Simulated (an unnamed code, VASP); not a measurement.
# Two plane-wave programs on SiRu

```xyz
2
Lattice="2.8940 0.0000 0.0000 0.0000 2.8940 0.0000 0.0000 0.0000 2.8940" Properties=species:S:1:pos:R:3 pbc="T T T"
Si    1.4470    1.4470    1.4470
Ru    0.0000    0.0000    0.0000
```

Alike in both runs: functional LDA; k mesh 12 × 12 × 12; occupations fermi-dirac, width 0.15 eV; no spin polarisation.

The unnamed code relaxed the structure, and its values are those at the end. VASP's run is a single point on that final structure, the one shown.

|  | VASP | unnamed code |
| --- | --- | --- |
| version | VASP 6.6.1 | unnamed code |
| potentials or method | VASP PAW LDA potentials, release 64 (Si, Ru_pv), cutoff 500 eV | scalar-relativistic, plane waves, PAW |
| valence electrons in the cell | 18 | 20 |

|  | VASP | unnamed code | unnamed code less VASP |
| --- | --- | --- | --- |
| gap on the k mesh at the Fermi level (eV) | none | none | - |
| pressure (GPa) | 0.7 | 0.0 | -0.72 |

LDA's correlation is that of Perdew and Zunger in VASP and of Perdew and Wang (1992) in the unnamed code. A gap of «none» marks a metal or a gap that the smearing closes. VASP's potentials hold 18 valence electrons a cell and the unnamed code's 20, so a difference there can come from the potentials and not from the codes.

Time and hardware:

|  | unnamed code | VASP |
| --- | --- | --- |
| wall time | 3.5 s | not given |
| run on | 2 threads | 1 core |
| processor | Intel Xeon at 2.3 GHz | AMD EPYC 7R43 (Zen 3) |
| launch command | `dft run input.yaml --threads 2 --pin off --max-ram 6144MiB --backend cpu --events-out ev --progress --plain --runs-dir out` | `mpirun -np 1 vasp_std > vasp.out` |

Each run was timed once on a shared host, so it is rough. The unnamed code's time covers its whole relaxation, of 4 steps. The unnamed code was a development build. These times show the scale of the cost.
